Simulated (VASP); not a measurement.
# TaGe3W2 (P4/mmm) in VASP: relaxation of cell and atoms with PBE

Aim: the relaxation of cell and atoms of TaGe3W2 with PBE.

Everything below comes from runs of VASP 6.6.1. Logs are shortened: lines on timing, memory, paths and dates and some standing lists are left out, and cuts for length are marked.

### 1 The cell of the first run

It takes space group P4/mmm (No. 123, tetragonal). The conventional cell has a = 3.638 Å, b = 3.638 Å, c = 10.044 Å, α = 90.00°, β = 90.00°, γ = 90.00°. Ta (site symmetry 4/mmm) has 6 Ge at 2.57 to 2.58 Å within 3.4 Å. Ge (site symmetry 4mm) has 1 W at 2.44 Å and 1 Ta at 2.58 Å within 3.2 Å. Within 3.4 Å of Ge (site symmetry 4/mmm) lie 4 Ta at 2.57 Å. W (site symmetry 4/mmm) has 2 Ge at 2.44 Å and 4 W at 2.57 Å within 3.2 Å. Within 3.4 Å of W (site symmetry 4/mmm) lie 4 W at 2.57 Å.

The cell was generated, and may not be a known phase.

### 2 Relaxation of cell and atoms, PBE

The input, INCAR:

```
SYSTEM = TaGe3W2
  ALGO = Normal
  EDIFF = 1E-6
  EDIFFG = -0.01
  ENCUT = 600
  GGA = PE
  IBRION = 2
  ISIF = 3
  ISMEAR = 0
  LASPH = .True.
  LCHARG = .False.
  LREAL = .False.
  LWAVE = .False.
  NELM = 80
  NSW = 100
  PREC = Accurate
  SIGMA = 0.1
```

The input, KPOINTS:

```
k-points
0
Gamma
  10 10 4
  0 0 0
```

The input, POSCAR:

```
TaGe3W2
1.0
    3.6383193977      0.0000000000      0.0000000000
    0.0000000000      3.6383193977      0.0000000000
    0.0000000000      0.0000000000     10.0443812906
Ta Ge W
1 3 2
Direct
    0.0000000000      0.0000000000      0.0000000000
    0.0000000000      0.0000000000      0.2568941315
    0.0000000000      0.0000000000      0.7431058685
    0.5000000000      0.5000000000      0.0000000000
    0.0000000000      0.0000000000      0.5000000000
    0.5000000000      0.5000000000      0.5000000000
```

Potentials or basis: VASP PAW PBE potentials, release 64 (Ta_pv, Ge_d, W_sv).

Launch:

```console
cat potpaw_PBE.64/Ta_pv/POTCAR potpaw_PBE.64/Ge_d/POTCAR potpaw_PBE.64/W_sv/POTCAR > POTCAR
mpirun -np 1 vasp_std > vasp.out
```

OUTCAR:

```text
SYSTEM = TaGe3W2
   EDIFF = 1E-6
   EDIFFG = -0.01
   ENCUT = 600
   GGA = PE
   IBRION = 2
   ISIF = 3
   ISMEAR = 0
   LASPH = .True.
   LREAL = .False.
   NELM = 80
   NSW = 100
   PREC = Accurate

 ion  position               nearest neighbor table
   1  0.000  0.000  0.000-   4 2.57   4 2.57   4 2.57   4 2.57   2 2.58   3 2.58
   2  0.000  0.000  0.257-   5 2.44   1 2.58
   3  0.000  0.000  0.743-   5 2.44   1 2.58
   4  0.500  0.500  0.000-   1 2.57   1 2.57   1 2.57   1 2.57
   5  0.000  0.000  0.500-   2 2.44   3 2.44   6 2.57   6 2.57   6 2.57   6 2.57
   6  0.500  0.500  0.500-   5 2.57   5 2.57   5 2.57   5 2.57

  LATTYP: Found a simple tetragonal cell.
 ALAT       =     3.6383193977
 C/A-ratio  =     2.7607200448

  Lattice vectors:

 A1 = (   3.6383193977,   0.0000000000,   0.0000000000)
 A2 = (   0.0000000000,   3.6383193977,   0.0000000000)
 A3 = (   0.0000000000,   0.0000000000,  10.0443812906)

Analysis of symmetry for initial positions (statically):
=====================================================================
 Subroutine PRICEL returns:
 Original cell was already a primitive cell.

 Routine SETGRP: Setting up the symmetry group for a
 simple tetragonal supercell.

 Subroutine GETGRP returns: Found 16 space group operations
 (whereof 16 operations were pure point group operations)
 out of a pool of 16 trial point group operations.

The static configuration has the point symmetry D_4h.

Analysis of symmetry for dynamics (positions and initial velocities):
=====================================================================
 Subroutine PRICEL returns:
 Original cell was already a primitive cell.

 Routine SETGRP: Setting up the symmetry group for a
 simple tetragonal supercell.

 Subroutine GETGRP returns: Found 16 space group operations
 (whereof 16 operations were pure point group operations)
 out of a pool of 16 trial point group operations.

The dynamic configuration has the point symmetry D_4h.

 Subroutine INISYM returns: Found 16 space group operations
 (whereof 16 operations are pure point group operations),
 and found     1 'primitive' translations

----------------------------------------------------------------------------------------

                                     Primitive cell

  volume of cell :     132.9612

  direct lattice vectors                    reciprocal lattice vectors
     3.638319398  0.000000000  0.000000000     0.274852175  0.000000000  0.000000000
     0.000000000  3.638319398  0.000000000     0.000000000  0.274852175  0.000000000
     0.000000000  0.000000000 10.044381291     0.000000000  0.000000000  0.099558148

  length of vectors
     3.638319398  3.638319398 10.044381291     0.274852175  0.274852175  0.099558148

  position of ions in fractional coordinates (direct lattice)
     0.000000000  0.000000000  0.000000000
     0.000000000  0.000000000  0.256894131
     0.000000000  0.000000000  0.743105869
     0.500000000  0.500000000  0.000000000
     0.000000000  0.000000000  0.500000000
     0.500000000  0.500000000  0.500000000

  ion indices of the primitive-cell ions
   primitive index   ion index
                 1           1
                 2           2
                 3           3
                 4           4
                 5           5
                 6           6

----------------------------------------------------------------------------------------

 KPOINTS: k-points

Automatic generation of k-mesh.
 Grid dimensions read from file:
 generate k-points for:   10   10    4

 Generating k-lattice:

  Cartesian coordinates                     Fractional coordinates (reciprocal lattice)
     0.027485218  0.000000000  0.000000000     0.100000000  0.000000000  0.000000000
     0.000000000  0.027485218  0.000000000     0.000000000  0.100000000  0.000000000
     0.000000000  0.000000000  0.024889537     0.000000000  0.000000000  0.250000000

  Length of vectors
     0.027485218  0.027485218  0.024889537

  Shift w.r.t. Gamma in fractional coordinates (k-lattice)
     0.000000000  0.000000000  0.000000000

 Subroutine IBZKPT returns following result:
 ===========================================

 Found     63 irreducible k-points:

 Following reciprocal coordinates:
            Coordinates               Weight
  0.000000  0.000000  0.000000      1.000000
  0.100000  0.000000  0.000000      4.000000
  0.200000  0.000000  0.000000      4.000000
  0.300000  0.000000  0.000000      4.000000
  0.400000  0.000000  0.000000      4.000000
  0.500000  0.000000  0.000000      2.000000
[... 16 lines left out ...]
  0.100000  0.000000  0.250000      8.000000
  0.200000  0.000000  0.250000      8.000000
 [... further k-points ...]
   k-points           NKPTS =     63   k-points in BZ     NKDIM =     63   number of bands    NBANDS=     48
   number of dos      NEDOS =    301   number of ions     NIONS =      6
   total plane-waves  NPLWV =  72000
   dimension x,y,z NGX =    30 NGY =   30 NGZ =   80
   dimension x,y,z NGXF=    60 NGYF=   60 NGZF=  160
   ions per type =               1   3   2
   NGX,Y,Z   is equivalent  to a cutoff of  13.71, 13.71, 13.24 a.u.
   NGXF,Y,Z  is equivalent  to a cutoff of  27.42, 27.42, 26.48 a.u.
 SYSTEM =  TaGe3W2
   PREC   = accura    normal or accurate (medium, high low for compatibility)
   ISTART =      0    job   : 0-new  1-cont  2-samecut
   ICHARG =      2    charge: 1-file 2-atom 10-const
   ISPIN  =      1    spin polarized calculation?
   LNONCOLLINEAR =      F non collinear calculations
   LSORBIT =      F    spin-orbit coupling
   LASPH  =      T    aspherical Exc in radial PAW
   ENCUT  =  600.0 eV  44.10 Ry    6.64 a.u.   7.27  7.27 20.06*2*pi/ulx,y,z
   NELM   =     80;   NELMIN=  2; NELMDL= -5     # of ELM steps
   EDIFF  = 0.1E-05   stopping-criterion for ELM
   LREAL  =      F    real-space projection
   EDIFFG = -.1E-01   stopping-criterion for IOM
   NSW    =    100    number of steps for IOM
   IBRION =      2    ionic relax: 0-MD 1-quasi-New 2-CG
   NFREE  =      1    steps in history (QN), initial steepest desc. (CG)
   ISIF   =      3    stress and relaxation
   ISYM   =      2    0-nonsym 1-usesym 2-fastsym
   POTIM  = 0.5000    time-step for ionic-motion
   TEBEG  =    0.0;   TEEND  =   0.0 temperature during run
   PSTRESS=    0.0 pullay stress
   NELECT =      81.0000    total number of electrons
   NUPDOWN=      -1.0000    fix difference up-down
   EMIN   =  10.00;   EMAX   =-10.00  energy-range for DOS
   EFERMI =   0.00;   METHOD = LEGACY
   ISMEAR =     0;   SIGMA  =   0.10  broadening in eV -4-tet -1-fermi 0-gaus
   EFERMI_NEDOS =   21; number of points for ismear=-14 and -15
   IALGO  =     38    algorithm
   IMIX   =      4    mixing-type and parameters
     AMIX     =   0.40;   BMIX     =  1.00
     AMIX_MAG =   1.60;   BMIX_MAG =  1.00
  volume/ion in A,a.u.               =      22.16       149.54
  Fermi-wavevector in a.u.,A,eV,Ry     =   1.387804  2.622570 26.204831  1.926001
  Thomas-Fermi vector in A             =   2.511991
   LORBIT       =      0    0 simple, 1 ext, 2 COOP (PROOUT), +10 PAW based schemes
   GGA     = PE    functional components
   LHFCALC =     F    Hartree Fock is set to
   AEXX    =    0.0000 exact exchange contribution
   IVDW    =     0    specifies the selected vdW correction
   LEPSILON=     F    determine dielectric tensor
   LRPA    =     F    only Hartree local field effects (RPA)
 conjugate gradient relaxation of ions
 non-spin polarized calculation
 Gauss-broadening in eV      SIGMA  =   0.10
  energy-cutoff  :      600.00
  volume of cell :      132.96
 maximum number of plane-waves:      4460
 NGX is ok and might be reduce to    30

--------------------------------------- Ionic step        1  -------------------------------------------

 number of electron      81.0000004 magnetization

 Free energy of the ion-electron system (eV)
  ---------------------------------------------------
  ext. energy  EPLUGINS =         0.00000000
  ---------------------------------------------------
  free energy    TOTEN  =       -46.28116044 eV

  energy without entropy =      -46.26191909  energy(sigma->0) =      -46.27153976

------------------------ aborting loop because EDIFF is reached ----------------------------------------

  FORCE on cell =-STRESS in cart. coord.  units (eV):
  Direction    XX          YY          ZZ          XY          YZ          ZX
  --------------------------------------------------------------------------------------
  -------------------------------------------------------------------------------------
  Total        0.3293552      0.3293552      0.9080595      0.0000000      0.0000000      0.0000000
  in kB        3.9687186      3.9687186     10.9420847      0.0000000      0.0000000      0.0000000
  external PRESSURE =       6.2931740 kB  Pullay stress =       0.0000000 kB
[... 225 lines left out ...]
  energy  without entropy=      -46.2656464460  energy(sigma->0) =      -46.27491745

--------------------------------------- Ionic step        7  -------------------------------------------

 number of electron      81.0000020 magnetization

 Free energy of the ion-electron system (eV)
  ---------------------------------------------------
  ext. energy  EPLUGINS =         0.00000000
  ---------------------------------------------------
  free energy    TOTEN  =       -46.28420972 eV

  energy without entropy =      -46.26571988  energy(sigma->0) =      -46.27496480

 E-fermi :   5.4157     XC(G=0): -10.7882

 val. band max:        5.4032125065   @ k =   0.5000   0.4000   0.0000
 cond. band min:       5.4183284429   @ k =   0.3000   0.2000   0.0000
 fundamental gap:      0.0151159363
 Fermi energy:         5.4156759361

 k-point     1 :       0.0000    0.0000    0.0000
  band No.  band energies     occupation
      1     -68.7892      2.00000
      2     -68.0510      2.00000
      3     -33.3448      2.00000
      4     -33.3448      2.00000
      5     -33.1002      2.00000
      6     -32.3680      2.00000
[... 1213 lines left out ...]
     47       8.0467      0.00000
     48       8.4480      0.00000

 [... further k-points ...]

------------------------ aborting loop because EDIFF is reached ----------------------------------------

  FORCE on cell =-STRESS in cart. coord.  units (eV):
  Direction    XX          YY          ZZ          XY          YZ          ZX
  --------------------------------------------------------------------------------------
  -------------------------------------------------------------------------------------
  Total        0.0198032      0.0198032      0.0178009      0.0000000      0.0000000      0.0000000
  in kB        0.2371468      0.2371468      0.2131689      0.0000000      0.0000000      0.0000000
  external PRESSURE =       0.2291542 kB  Pullay stress =       0.0000000 kB
[... 21 lines left out ...]
  FREE ENERGIE OF THE ION-ELECTRON SYSTEM (eV)
  ---------------------------------------------------
  free  energy   TOTEN  =       -46.2842097171 eV

  energy  without entropy=      -46.2657198781  energy(sigma->0) =      -46.27496480

 reached required accuracy - stopping structural energy minimisation
```

Run time: 22 min. Hardware: 1 thread of Intel Xeon 6975P-C (Granite Rapids), shared host; peak memory 0.58 GiB.

Results:

- Free energy: -46.2842 eV
- Relaxed volume: 22.30 Å³/atom
- Relaxed cell: a = 3.642 Å, b = 3.642 Å, c = 10.087 Å, α = 90.00°, β = 90.00°, γ = 90.00°
- Space group after relaxing (to 0.1 Å): P4/mmm (No. 123)
- Energy gained by relaxing: 0.5 meV/atom
- Ionic steps: 7
- Pressure after relaxing: 0.0 GPa
- Band gap on the k mesh: zero (an odd number of electrons rules out a gap without spin polarisation)

Step by step:
| step | energy change (eV) | largest force (eV/Å) | pressure (GPa) | volume (Å³) |
| --- | --- | --- | --- | --- |
| 1 | 0.0000 | 0.1037 | 0.63 | 132.96 |
| 2 | -0.0004 | 0.0973 | -0.77 | 134.64 |
| 3 | -0.0024 | 0.0999 | -0.05 | 133.83 |
| 4 | -0.0024 | 0.0994 | -0.15 | 133.89 |
| 5 | -0.0024 | 0.1004 | -0.09 | 133.87 |
| 6 | -0.0030 | 0.0183 | -0.05 | 133.80 |
| 7 | -0.0030 | 0.0003 | 0.02 | 133.79 |

Final structure:
```cif
data_structure
_symmetry_space_group_name_H-M 'P 1'
_symmetry_Int_Tables_number 1
_cell_length_a 3.6419
_cell_length_b 3.6419
_cell_length_c 10.0871
_cell_angle_alpha 90.000
_cell_angle_beta 90.000
_cell_angle_gamma 90.000
_cell_volume 133.79
loop_
_atom_site_label
_atom_site_type_symbol
_atom_site_fract_x
_atom_site_fract_y
_atom_site_fract_z
_atom_site_occupancy
Ta1 Ta 0.00000 0.00000 0.00000 1
Ge1 Ge 0.00000 0.00000 0.25776 1
Ge2 Ge 0.00000 0.00000 0.74224 1
Ge3 Ge 0.50000 0.50000 0.00000 1
W1 W 0.00000 0.00000 0.50000 1
W2 W 0.50000 0.50000 0.50000 1
```

Caveat: spin-orbit coupling is left out, which moves the levels of the heavy elements; an odd number of electrons without spin polarisation forces a metal; a magnetic or distorted state may lie lower.
